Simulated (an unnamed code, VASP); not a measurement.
## One calculation of Ta2Al3, two programs

```
Ta Al
1.0
     4.36251    0.00000    0.00000
    -2.18126    3.77805    0.00000
     0.00000    0.00000    5.48227
Ta Al
2 3
Direct
  0.00000 0.00000 0.43198
  0.00000 0.00000 0.81360
  0.50000 0.00000 0.66387
  0.00000 0.50000 0.66387
  0.50000 0.50000 0.66387
```

Alike in both runs: task relaxation of cell and atoms; functional PBE; k mesh 6 × 6 × 4; occupations gaussian, width 0.1 eV; no spin polarisation.

```csv
,VASP,unnamed code
version,VASP 6.6.1,unnamed code
potentials or method,"VASP PAW PBE potentials, release 64 (Ta_sv_GW, Al), cutoff 500 eV","scalar-relativistic, plane waves, PAW"
valence electrons in the cell,35,35
```

```csv
,VASP,unnamed code,unnamed code less VASP
"gap on the k mesh at the Fermi level, each at its own relaxed structure (eV)",none,none,-
relaxed volume (Å³/atom),23.82,24.56,+0.747
relaxed cell length with the largest relative difference (Å),5.338,5.398,+0.0607
```

A gap of «none» marks a metal or a gap that the smearing closes.

Neither program's run includes spin-orbit coupling. Noted on VASP's run: the volume moved by over 15 %.

Cost of the runs:

|  | VASP | unnamed code |
| --- | --- | --- |
| wall time | not given | 141 s |
| run on | 1 core | 1 thread |
| processor | AMD EPYC 9R45 (Zen 5) | Arm Neoverse V1 |
| launch command | `mpirun -np 1 vasp_std > vasp.out` | `dft run input.yaml --threads 1 --pin off --max-ram 2560MiB --backend cpu --events-out ev --progress --plain --runs-dir out` |

Each time is that of a single run on a host shared with other jobs, which can slow it. The unnamed code's time covers its whole relaxation, of 27 steps. The unnamed code was a development build. These times show the scale of the cost.
